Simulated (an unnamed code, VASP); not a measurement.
**Ge3N4 in VASP and in the unnamed code**

```
CELL_PARAMETERS angstrom
0.00000 4.18206 4.18206
4.18206 0.00000 4.18206
4.18206 4.18206 0.00000
ATOMIC_POSITIONS crystal
Ge 0.12500 0.12500 0.12500
Ge 0.62500 0.12500 0.12500
Ge 0.12500 0.12500 0.62500
Ge 0.12500 0.62500 0.12500
Ge 0.50000 0.50000 0.50000
Ge 0.75000 0.75000 0.75000
N 0.88320 0.88320 0.88320
N 0.89960 0.36680 0.36680
N 0.88320 0.88320 0.35040
N 0.36680 0.89960 0.36680
N 0.35040 0.88320 0.88320
N 0.36680 0.36680 0.36680
N 0.88320 0.35040 0.88320
N 0.36680 0.36680 0.89960
```

Change from the starting cell: volume scaled by 1.02, ions relaxed.

Alike in both runs: task relaxation of the atoms; functional PBE; k mesh 6 × 6 × 6; occupations fermi-dirac, width 0.02 eV; no spin polarisation.

|  | VASP | unnamed code |
| --- | --- | --- |
| version | VASP 6.6.1 | unnamed code |
| potentials or method | VASP PAW PBE potentials, release 64 (Ge_d, N) | plane-wave PAW, scalar-relativistic |
| plane-wave cutoff (eV) | 520 | 420 |
| valence electrons in the cell | 124 | 124 |

|  | VASP | unnamed code | unnamed code less VASP |
| --- | --- | --- | --- |
| gap on the k mesh at the Fermi level, each at its own relaxed structure (eV) | 1.66 | 1.65 | -0.008 |

The unnamed code's warnings: stress scf threshold loose.

Run times:

|  | VASP | unnamed code |
| --- | --- | --- |
| wall time | not given | 2.6 s |
| run on | 4 cores (one MPI rank each) | 4 threads |
| processor | AMD EPYC 7R13 (Zen 3) | AMD EPYC 9R45 (Zen 5) |
| launch command | `mpirun -np 4 vasp_std > vasp.out` | `dft run input.yaml --threads 4 --pin off --max-ram 8192MiB --backend cpu --events-out ev --progress --plain --runs-dir out` |

Each time is that of a single run on a shared host, so it is rough. The unnamed code's time covers its whole relaxation, of 2 steps. The unnamed code was a development build.
